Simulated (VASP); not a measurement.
# SnSe2 in VASP: a series of runs, part 2 of 2

VASP 6.6.1.

### Step 3. Single point, PBE+D3(BJ)

This run uses another cell than the first one.

File INCAR:

```
SYSTEM = SnSe2
PREC = Accurate ; ENCUT = 400
EDIFF = 1E-6 ; ISMEAR = 0
SIGMA = 0.02 ; LREAL = .False.
LASPH = .True. ; NELM = 120
ALGO = Normal ; ISIF = 2
LWAVE = .False. ; LCHARG = .False.
LDIPOL = .True. ; IDIPOL = 3
DIPOL = 0.5 0.5 0.500 ; GGA = PE
IVDW = 12 ; NBANDS = 20
GGA_COMPAT = .False. ; NELMDL = -8
```

File KPOINTS:

```
regular mesh
0
Gamma
  9 9 1
  0 0 0
```

File POSCAR:

```
SnSe2
1.0
    4.0550000000      0.0000000000      0.0000000000
   -2.0275000000      3.5117330123      0.0000000000
    0.0000000000      0.0000000000     32.3737046298
Se Sn
2 1
Direct
    0.6666666667      0.3333333333      0.4467160147
    0.3333333333      0.6666666667      0.5532839853
    0.0000000000      0.0000000000      0.5000000000
```

Potentials or basis: VASP PAW PBE potentials, release 64 (Se, Sn_d).

On the command line:

```console
cat potpaw_PBE.64/Se/POTCAR potpaw_PBE.64/Sn_d/POTCAR > POTCAR
mpirun -np 1 vasp_std > vasp.out
```

OUTCAR:

```text
SYSTEM = SnSe2
   PREC = Accurate
   ENCUT = 400
   EDIFF = 1E-6
   ISMEAR = 0
   LREAL = .False.
   LASPH = .True.
   NELM = 120
   ISIF = 2
   GGA = PE
   IVDW = 12
   NELMDL = -8
 IVDW          = 12

 ion  position               nearest neighbor table
   1  0.667  0.333  0.447-   3 2.91   3 2.91   3 2.91
   2  0.333  0.667  0.553-   3 2.91   3 2.91   3 2.91
   3  0.000  0.000  0.500-   1 2.91   2 2.91   2 2.91   1 2.91   1 2.91   2 2.91

  LATTYP: Found a hexagonal cell.
 ALAT       =     4.0550000000
 C/A-ratio  =     7.9836509568

  Lattice vectors:

 A1 = (   4.0550000000,   0.0000000000,   0.0000000000)
 A2 = (  -2.0275000000,   3.5117330123,   0.0000000000)
 A3 = (   0.0000000000,   0.0000000000,  32.3737046298)

Analysis of symmetry for initial positions (statically):
=====================================================================
 Subroutine PRICEL returns:
 Original cell was already a primitive cell.

 Routine SETGRP: Setting up the symmetry group for a
 hexagonal supercell.

 Subroutine GETGRP returns: Found 12 space group operations
 (whereof 12 operations were pure point group operations)
 out of a pool of 24 trial point group operations.

The static configuration has the point symmetry D_3d.

Analysis of symmetry for dynamics (positions and initial velocities):
=====================================================================
 Subroutine PRICEL returns:
 Original cell was already a primitive cell.

 Routine SETGRP: Setting up the symmetry group for a
 hexagonal supercell.

 Subroutine GETGRP returns: Found 12 space group operations
 (whereof 12 operations were pure point group operations)
 out of a pool of 24 trial point group operations.

The dynamic configuration has the point symmetry D_3d.

 Subroutine INISYM returns: Found 12 space group operations
 (whereof 12 operations are pure point group operations),
 and found     1 'primitive' translations

----------------------------------------------------------------------------------------

                                     Primitive cell

  volume of cell :     461.0041

  direct lattice vectors                    reciprocal lattice vectors
     4.055000000  0.000000000  0.000000000     0.246609125  0.142379844  0.000000000
    -2.027500000  3.511733012  0.000000000     0.000000000  0.284759689  0.000000000
     0.000000000  0.000000000 32.373704630     0.000000000  0.000000000  0.030889267

  length of vectors
     4.055000000  4.055000000 32.373704630     0.284759689  0.284759689  0.030889267

  position of ions in fractional coordinates (direct lattice)
     0.666666667  0.333333333  0.446716015
     0.333333333  0.666666667  0.553283985
     0.000000000  0.000000000  0.500000000

  ion indices of the primitive-cell ions
   primitive index   ion index
                 1           1
                 2           2
                 3           3

----------------------------------------------------------------------------------------

 KPOINTS: regular mesh

Automatic generation of k-mesh.
 Grid dimensions read from file:
 generate k-points for:    9    9    1

 Generating k-lattice:

  Cartesian coordinates                     Fractional coordinates (reciprocal lattice)
     0.027401014  0.015819983  0.000000000     0.111111111  0.000000000  0.000000000
     0.000000000  0.031639965  0.000000000     0.000000000  0.111111111  0.000000000
     0.000000000  0.000000000  0.030889267     0.000000000  0.000000000  1.000000000

  Length of vectors
     0.031639965  0.031639965  0.030889267

  Shift w.r.t. Gamma in fractional coordinates (k-lattice)
     0.000000000  0.000000000  0.000000000

 Subroutine IBZKPT returns following result:
 ===========================================

 Found     12 irreducible k-points:

 Following reciprocal coordinates:
            Coordinates               Weight
  0.000000  0.000000  0.000000      1.000000
  0.111111  0.000000  0.000000      6.000000
  0.222222  0.000000  0.000000      6.000000
  0.333333  0.000000  0.000000      6.000000
  0.444444  0.000000  0.000000      6.000000
  0.111111  0.111111  0.000000      6.000000
  0.222222  0.111111  0.000000     12.000000
  0.333333  0.111111  0.000000     12.000000
  0.444444  0.111111  0.000000      6.000000
  0.222222  0.222222  0.000000      6.000000
  0.333333  0.222222  0.000000     12.000000
  0.333333  0.333333  0.000000      2.000000
   k-points           NKPTS =     12   k-points in BZ     NKDIM =     12   number of bands    NBANDS=     20
   number of dos      NEDOS =    301   number of ions     NIONS =      3
   total plane-waves  NPLWV = 169344
   dimension x,y,z NGX =    28 NGY =   28 NGZ =  216
   dimension x,y,z NGXF=    56 NGYF=   56 NGZF=  432
   ions per type =               2   1
   NGX,Y,Z   is equivalent  to a cutoff of  11.48, 11.48, 11.09 a.u.
   NGXF,Y,Z  is equivalent  to a cutoff of  22.96, 22.96, 22.18 a.u.
 SYSTEM =  SnSe2
   PREC   = accura    normal or accurate (medium, high low for compatibility)
   ISTART =      0    job   : 0-new  1-cont  2-samecut
   ICHARG =      2    charge: 1-file 2-atom 10-const
   ISPIN  =      1    spin polarized calculation?
   LNONCOLLINEAR =      F non collinear calculations
   LSORBIT =      F    spin-orbit coupling
   LASPH  =      T    aspherical Exc in radial PAW
   ENCUT  =  400.0 eV  29.40 Ry    5.42 a.u.   6.61  6.61 52.79*2*pi/ulx,y,z
   NELM   =    120;   NELMIN=  2; NELMDL= -8     # of ELM steps
   EDIFF  = 0.1E-05   stopping-criterion for ELM
   LREAL  =      F    real-space projection
[... 7 lines left out ...]
   TEBEG  =    0.0;   TEEND  =   0.0 temperature during run
   PSTRESS=    0.0 pullay stress
   NELECT =      26.0000    total number of electrons
   NUPDOWN=      -1.0000    fix difference up-down
   EMIN   =  10.00;   EMAX   =-10.00  energy-range for DOS
   EFERMI =   0.00;   METHOD = LEGACY
   ISMEAR =     0;   SIGMA  =   0.02  broadening in eV -4-tet -1-fermi 0-gaus
   EFERMI_NEDOS =   21; number of points for ismear=-14 and -15
   IALGO  =     38    algorithm
   IMIX   =      4    mixing-type and parameters
     AMIX     =   0.40;   BMIX     =  1.00
     AMIX_MAG =   1.60;   BMIX_MAG =  1.00
  volume/ion in A,a.u.               =     153.67      1037.00
  Fermi-wavevector in a.u.,A,eV,Ry     =   0.627814  1.186397  5.362743  0.394150
  Thomas-Fermi vector in A             =   1.689544
   LORBIT       =      0    0 simple, 1 ext, 2 COOP (PROOUT), +10 PAW based schemes
   GGA     = PE    functional components
   LHFCALC =     F    Hartree Fock is set to
   AEXX    =    0.0000 exact exchange contribution
   IVDW    =    12    specifies the selected vdW correction
   LEPSILON=     F    determine dielectric tensor
   LRPA    =     F    only Hartree local field effects (RPA)
 non-spin polarized calculation
 Gauss-broadening in eV      SIGMA  =   0.02
  energy-cutoff  :      400.00
  volume of cell :      461.00
 maximum number of plane-waves:      8481
 NGX is ok and might be reduce to    28

 number of electron      26.0000002 magnetization

 dipolmoment           0.000000      0.000000     -0.000000 electrons x Angstroem

 Free energy of the ion-electron system (eV)
  ---------------------------------------------------
  ext. energy  EPLUGINS =         0.00000000
  ---------------------------------------------------
  free energy    TOTEN  =       -11.49398804 eV

  energy without entropy =      -11.49398804  energy(sigma->0) =      -11.49398804

 E-fermi :  -4.2895     XC(G=0):  -2.0726

 val. band max:       -4.3814030097   @ k =   0.1111   0.0000   0.0000
 cond. band min:      -3.8808613239   @ k =   0.4444   0.0000   0.0000
 fundamental gap:      0.5005416858
 Fermi energy:        -4.2895364614

 k-point     1 :       0.0000    0.0000    0.0000
  band No.  band energies     occupation
      1     -25.4860      2.00000
      2     -25.4860      2.00000
      3     -25.4639      2.00000
      4     -25.4591      2.00000
      5     -25.4591      2.00000
      6     -16.8435      2.00000
[... 12 lines left out ...]
     19       1.3529      0.00000
[... 237 lines left out ...]
      4     -25.4661      2.00000
      5     -25.4498      2.00000
      6     -15.6916      2.00000
[... 12 lines left out ...]
     19       4.0715      0.00000
     20       4.0716      0.00000

------------------------ aborting loop because EDIFF is reached ----------------------------------------

 vacuum level on the upper side and lower side of the slab       (xc-potential included)        -0.008        -0.008

 Edisp (eV)   -0.64902

 E8    (eV) :    -0.3027

  FORCE on cell =-STRESS in cart. coord.  units (eV):
  Direction    XX          YY          ZZ          XY          YZ          ZX
  --------------------------------------------------------------------------------------
  -------------------------------------------------------------------------------------
  Total      -4.41977    -4.41977    -4.61137     0.00000     0.00000    -0.00000
  in kB     -15.36051   -15.36051   -16.02638     0.00000     0.00000    -0.00000
  external pressure =      -15.58 kB  Pullay stress =        0.00 kB

 VOLUME and BASIS-vectors are now :
 -----------------------------------------------------------------------------
  energy-cutoff  :      400.00
  volume of cell :      461.00
      direct lattice vectors                 reciprocal lattice vectors
     4.055000000  0.000000000  0.000000000     0.246609125  0.142379844  0.000000000
    -2.027500000  3.511733012  0.000000000     0.000000000  0.284759689  0.000000000
     0.000000000  0.000000000 32.373704630     0.000000000  0.000000000  0.030889267

 POSITION                                       TOTAL-FORCE (eV/Angst)
 -----------------------------------------------------------------------------------
      2.02750      1.17058     14.46185         0.000000      0.000000      1.328848
     -0.00000      2.34116     17.91185        -0.000000     -0.000000     -1.328848
      0.00000      0.00000     16.18685        -0.000000      0.000000      0.000000
 -----------------------------------------------------------------------------------
    total drift:                               -0.000000     -0.000000      0.000000

  FREE ENERGIE OF THE ION-ELECTRON SYSTEM (eV)
  ---------------------------------------------------
  free  energy   TOTEN  =       -12.1430082636 eV

  energy  without entropy=      -12.1430082636  energy(sigma->0) =      -12.14300826

 vacuum level on the upper side and lower side of the slab         1.693         1.693
```

OSZICAR:

```text
N       E                     dE             d eps       ncg     rms          rms(c)
DAV:   1     0.156231710362E+03    0.15623E+03   -0.89195E+03   576   0.761E+02
DAV:   2     0.681130696249E+01   -0.14942E+03   -0.14647E+03   700   0.191E+02
DAV:   3    -0.112568284152E+02   -0.18068E+02   -0.17981E+02   616   0.735E+01
[... 15 lines left out ...]
DAV:  19    -0.114939764520E+02   -0.15588E-04   -0.43212E-07   520   0.191E-03    0.103E-03
DAV:  20    -0.114939828405E+02   -0.63885E-05   -0.10215E-07   496   0.183E-03    0.717E-04
DAV:  21    -0.114939864101E+02   -0.35695E-05   -0.41740E-08   472   0.709E-04    0.319E-04
DAV:  22    -0.114939875203E+02   -0.11102E-05   -0.30199E-08   496   0.623E-04    0.290E-04
DAV:  23    -0.114939880386E+02   -0.51830E-06   -0.51455E-09   428   0.296E-04
   1 F= -.12143008E+02 E0= -.12143008E+02  d E =-.574237E-12
```

stdout:

```text
POSCAR found type information on POSCAR SeSn
 POSCAR found :  2 types and       3 ions
 scaLAPACK will be used
 LDA part: xc-table for (Slater+PW92), standard interpolation
 POSCAR, INCAR and KPOINTS ok, starting setup
 FFT: planning ... GRIDC
 FFT: planning ... GRID_SOFT
 FFT: planning ... GRID
 WAVECAR not read
 entering main loop
```

Run time: 2 min. Hardware: 1 thread of Intel Xeon 8481C, shared host; peak memory 0.45 GiB.

Results:

```yaml
Free_energy: -12.1430 eV
Largest_force: 1.329 eV/Å
Band_gap_on_the_k_mesh: 0.50 eV (least direct gap 0.77 eV)
Dispersion_energy_per_atom: -0.216 eV
```

Forces in eV/Å, atoms in the order of the input:
```
Se   0.000  0.000  1.329
Se   0.000  0.000 -1.329
Sn   0.000  0.000  0.000
```

Caveat: semilocal functionals underestimate gaps, and a narrow one can read as zero; spin-orbit coupling is left out, which moves the levels of the heavy elements.
